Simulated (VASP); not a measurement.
# AgCl (Fm-3m) in VASP: elastic constants with PBE

Aim: the elastic constants of AgCl with PBE.

All numbers are computed with VASP 6.6.1; they aren't measurements. Logs are shortened: lines on timing, memory, paths and dates and some standing lists are left out, and cuts for length are marked.

## Step 1: The cell of the first run

It takes space group Fm-3m (No. 225, cubic). The conventional cell has a = 5.612 Å, b = 5.612 Å, c = 5.612 Å, α = 90.00°, β = 90.00°, γ = 90.00°. Within 3.7 Å of Ag (site symmetry m-3m) lie 6 Cl at 2.81 Å. Cl (site symmetry m-3m) has 6 Ag at 2.81 Å within 3.7 Å.

## Step 2: Elastic constants, PBE

INCAR reads:

```
SYSTEM = AgCl
  ALGO = Normal
  EDIFF = 1E-8
  ENCUT = 600
  GGA = PE
  IBRION = 6
  ISIF = 3
  ISMEAR = 0
  LASPH = .TRUE.
  LCHARG = .FALSE.
  LREAL = .FALSE.
  LWAVE = .FALSE.
  NBANDS = 16
  NELM = 100
  NFREE = 2
  NSW = 1
  POTIM = 0.015
  PREC = Accurate
  SIGMA = 0.01
```

KPOINTS reads:

```
k-points
0
G
  8 8 8
  0 0 0
```

POSCAR reads:

```
AgCl
1.0
    0.0000000000      2.8059586988      2.8059586988
    2.8059586988      0.0000000000      2.8059586988
    2.8059586988      2.8059586988      0.0000000000
Ag Cl
1 1
Direct
    0.0000000000      0.0000000000      0.0000000000
    0.5000000000      0.5000000000      0.5000000000
```

Potentials or basis: VASP PAW PBE potentials, release 64 (Ag, Cl).

Started as:

```
$ cat potpaw_PBE.64/Ag/POTCAR potpaw_PBE.64/Cl/POTCAR > POTCAR
$ mpirun -np 1 vasp_std > vasp.out
```

OUTCAR:

```text
SYSTEM = AgCl
   EDIFF = 1E-8
   ENCUT = 600
   GGA = PE
   IBRION = 6
   ISIF = 3
   ISMEAR = 0
   LASPH = .TRUE.
   LREAL = .FALSE.
   NELM = 100
   NFREE = 2
   NSW = 1
   POTIM = 0.015
   PREC = Accurate

 ion  position               nearest neighbor table
   1  0.000  0.000  0.000-   2 2.81   2 2.81   2 2.81   2 2.81   2 2.81   2 2.81
   2  0.500  0.500  0.500-   1 2.81   1 2.81   1 2.81   1 2.81   1 2.81   1 2.81

  LATTYP: Found a face centered cubic cell.
 ALAT       =     5.6119173976

  Lattice vectors:

 A1 = (   0.0000000000,   2.8059586988,   2.8059586988)
 A2 = (   2.8059586988,   0.0000000000,   2.8059586988)
 A3 = (   2.8059586988,   2.8059586988,   0.0000000000)

Analysis of symmetry for initial positions (statically):
=====================================================================
 Subroutine PRICEL returns:
 Original cell was already a primitive cell.

 Routine SETGRP: Setting up the symmetry group for a
 face centered cubic supercell.

 Subroutine GETGRP returns: Found 48 space group operations
 (whereof 48 operations were pure point group operations)
 out of a pool of 48 trial point group operations.

The static configuration has the point symmetry O_h .

Analysis of symmetry for dynamics (positions and initial velocities):
=====================================================================
 Subroutine PRICEL returns:
 Original cell was already a primitive cell.

 Routine SETGRP: Setting up the symmetry group for a
 face centered cubic supercell.

 Subroutine GETGRP returns: Found 48 space group operations
 (whereof 48 operations were pure point group operations)
 out of a pool of 48 trial point group operations.

The dynamic configuration has the point symmetry O_h .

 Subroutine INISYM returns: Found 48 space group operations
[... 347 lines left out ...]
      1     -11.5384      2.00000
      2       1.0680      2.00000
      3       1.0680      2.00000
      4       1.0747      2.00000
      5       1.0881      2.00000
      6       1.1139      2.00000
[... 433 lines left out ...]
      3      -0.4770      2.00000
      4      -0.4399      2.00000
      5       1.3492      2.00000
      6       1.4122      2.00000
[... 8 lines left out ...]
     15      16.7958      0.00000
     16      18.2450      0.00000

 [... further k-points ...]

------------------------ aborting loop because EDIFF is reached ----------------------------------------

  FORCE on cell =-STRESS in cart. coord.  units (eV):
  Direction    XX          YY          ZZ          XY          YZ          ZX
  --------------------------------------------------------------------------------------
  -------------------------------------------------------------------------------------
  Total       -0.0264093     -0.0288866     -0.0288866      0.0000000      0.0000000     -0.0000000
  in kB       -0.9576201     -1.0474494     -1.0474494      0.0000000      0.0000000     -0.0000000
  external PRESSURE =      -1.0175063 kB  Pullay stress =       0.0000000 kB
[... 17 lines left out ...]
  FREE ENERGIE OF THE ION-ELECTRON SYSTEM (eV)
  ---------------------------------------------------
  free  energy   TOTEN  =        -5.4011579678 eV

  energy  without entropy=       -5.4011579678  energy(sigma->0) =       -5.40115797

 INTERNAL STRAIN TENSORS FROM STRAINED CELLS
 ============================================

 INTERNAL STRAIN TENSOR FOR ION    1 for displacements in x,y,z  (eV/Angst):
          X           Y           Z          XY          YZ          ZX
  --------------------------------------------------------------------------------
  x     0.00000    -0.00000     0.00000    -0.00000     0.00000     0.00000
  y    -0.00000     0.00000     0.00000     0.00000    -0.00000     0.00000
  z     0.00000     0.00000    -0.00000    -0.00000     0.00000     0.00000

 INTERNAL STRAIN TENSORS FROM DISPLACED ATOMS
 ============================================

 INTERNAL STRAIN TENSOR FOR ION    1 for displacements in x,y,z  (eV/Angst):
          X           Y           Z          XY          YZ          ZX
  --------------------------------------------------------------------------------
  x     0.00000     0.00000     0.00000     0.00000     0.00000     0.00000
  y     0.00000     0.00000     0.00000     0.00000     0.00000     0.00000
  z     0.00000     0.00000     0.00000     0.00000     0.00000     0.00000

 INTERNAL STRAIN TENSOR FOR ION    2 for displacements in x,y,z  (eV/Angst):
          X           Y           Z          XY          YZ          ZX
  --------------------------------------------------------------------------------
  x     0.00000     0.00000     0.00000     0.00000     0.00000     0.00000
  y     0.00000     0.00000     0.00000     0.00000     0.00000     0.00000
  z     0.00000     0.00000     0.00000     0.00000     0.00000     0.00000

 Eigenvectors and eigenvalues of the dynamical matrix
 ----------------------------------------------------

   1 f  =    2.728074 THz    17.140993 2PiTHz   90.998747 cm-1    11.282402 meV
             X         Y         Z           dx          dy          dz
      0.000000  0.000000  0.000000     0.000000   -0.500025   -0.000000
      2.805959  2.805959  2.805959    -0.000000    0.866011   -0.000000
[... 21 lines left out ...]
   6 f/i=    0.008384 THz     0.052678 2PiTHz    0.279658 cm-1     0.034673 meV
             X         Y         Z           dx          dy          dz
      0.000000  0.000000  0.000000     0.752123   -0.368513    0.220192
      2.805959  2.805959  2.805959     0.434267   -0.212775    0.127136

--------------------------------------------------------------------------------------------------------

 ELASTIC MODULI CONTR FROM IONIC RELAXATION (kBar)
 Direction    XX          YY          ZZ          XY          YZ          ZX
 --------------------------------------------------------------------------------
 XX           0.0000      0.0000      0.0000      0.0000      0.0000      0.0000
 YY           0.0000      0.0000      0.0000      0.0000      0.0000      0.0000
 ZZ           0.0000      0.0000      0.0000      0.0000      0.0000      0.0000
 XY           0.0000      0.0000      0.0000      0.0000      0.0000      0.0000
 YZ           0.0000      0.0000      0.0000      0.0000      0.0000      0.0000
 ZX           0.0000      0.0000      0.0000      0.0000      0.0000      0.0000
 --------------------------------------------------------------------------------

 TOTAL ELASTIC MODULI (kBar)
 Direction    XX          YY          ZZ          XY          YZ          ZX
 --------------------------------------------------------------------------------
 XX         523.2015    369.7797    369.7797     -0.0000      0.0000      0.0000
 YY         369.7797    523.2015    369.7797      0.0000     -0.0000      0.0000
 ZZ         369.7797    369.7797    523.2015      0.0000     -0.0000      0.0000
 XY          -0.0000      0.0000      0.0000     66.0670      0.0000      0.0000
 YZ           0.0000     -0.0000     -0.0000      0.0000     66.0670      0.0000
 ZX           0.0000      0.0000      0.0000      0.0000      0.0000     66.0670
 --------------------------------------------------------------------------------
```

OSZICAR:

```text
N       E                     dE             d eps       ncg     rms          rms(c)
DAV:   1     0.110384595790E+03    0.11038E+03   -0.94354E+03   936   0.114E+03
DAV:   2    -0.125471404245E+01   -0.11164E+03   -0.10252E+03  1152   0.233E+02
DAV:   3    -0.556094167614E+01   -0.43062E+01   -0.42970E+01  1152   0.480E+01
[... 215 lines left out ...]
DAV:   7    -0.540115819232E+01    0.46277E-06   -0.57884E-06  2576   0.165E-02    0.151E-02
DAV:   8    -0.540115806069E+01    0.13162E-06   -0.77462E-07  2072   0.606E-03    0.136E-02
DAV:   9    -0.540115798473E+01    0.75963E-07   -0.11558E-07  2296   0.214E-03    0.980E-03
DAV:  10    -0.540115797439E+01    0.10344E-07   -0.19061E-08  2088   0.796E-04    0.697E-03
DAV:  11    -0.540115796779E+01    0.65934E-08   -0.11698E-09  1072   0.233E-04
  17 F= -.54011580E+01 E0= -.54011580E+01  d E =-.977590E-23
```

Wall time 5.2 min (1 thread of Intel Xeon 6975P-C (Granite Rapids), shared host); peak memory 0.36 GiB.

Results:

```yaml
Elastic_constants_C11_C12_C44: 52, 37, 7 GPa
Voigt_bulk_modulus: 42 GPa
Highest_phonon_frequency_at_Γ_LO-TO_splitting_left_out: 91 cm⁻¹
```

Phonon frequencies in cm⁻¹ (negative: imaginary):
| q point | frequencies |
| --- | --- |
| (0.000, 0.000, 0.000) | 0 0 0 91 91 91 |

Elastic tensor in Voigt notation (GPa, in the Cartesian axes of the cell as first typed):
```
52 37 37  0  0  0
37 52 37  0  0  0
37 37 52  0  0  0
 0  0  0  7  0  0
 0  0  0  0  7  0
 0  0  0  0  0  7
```

Clamped-ion elastic tensor (GPa):
```
52 37 37  0  0  0
37 52 37  0  0  0
37 37 52  0  0  0
 0  0  0  7  0  0
 0  0  0  0  7  0
 0  0  0  0  0  7
```
